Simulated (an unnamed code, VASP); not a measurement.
**Rb in VASP and in the unnamed code**

```
Rb
1.0
    -2.80600    2.85861    2.85861
     2.80600   -2.75339    2.75339
     2.80600    2.75339   -2.75339
Rb
1
Cartesian
  0.0000 0.0000 0.0000
```

Change from the starting cell: strain +0.0375 x Voigt [0, 0, 0, 1, 0, 0], atoms carried along.

Alike in both runs: task single point; functional LDA; k mesh 12 × 12 × 12; occupations gaussian, width 0.15 eV; no spin polarisation.

|  | VASP | unnamed code |
| --- | --- | --- |
| version | VASP 6.6.1 | unnamed code |
| potentials or method | VASP PAW LDA potentials, release 64 (Rb_sv) | scalar-relativistic, plane waves, PAW |
| plane-wave cutoff (eV) | 520 | 420 |
| valence electrons in the cell | 9 | 9 |

```csv
,VASP,unnamed code,unnamed code less VASP
gap on the k mesh at the Fermi level (eV),none,none,-
pressure (GPa),-0.4,-0.4,0.00
"traceless stress, the component that is largest in VASP (GPa)",-0.06,-0.06,0.000
```

LDA's correlation is that of Perdew and Zunger in VASP and of Perdew and Wang (1992) in the unnamed code. A gap of «none» marks a metal or a gap that the smearing closes.

How long it took:

- unnamed code: 13 s of wall time on 1 thread (processor not recorded), started by `dft run input.yaml --threads 1 --pin off --max-ram 1228MiB --backend cpu --events-out ev --progress --plain --runs-dir out`.

Each run was timed once on a shared host, so it is rough. A time includes anything else that the run computed. The unnamed code was a development build.
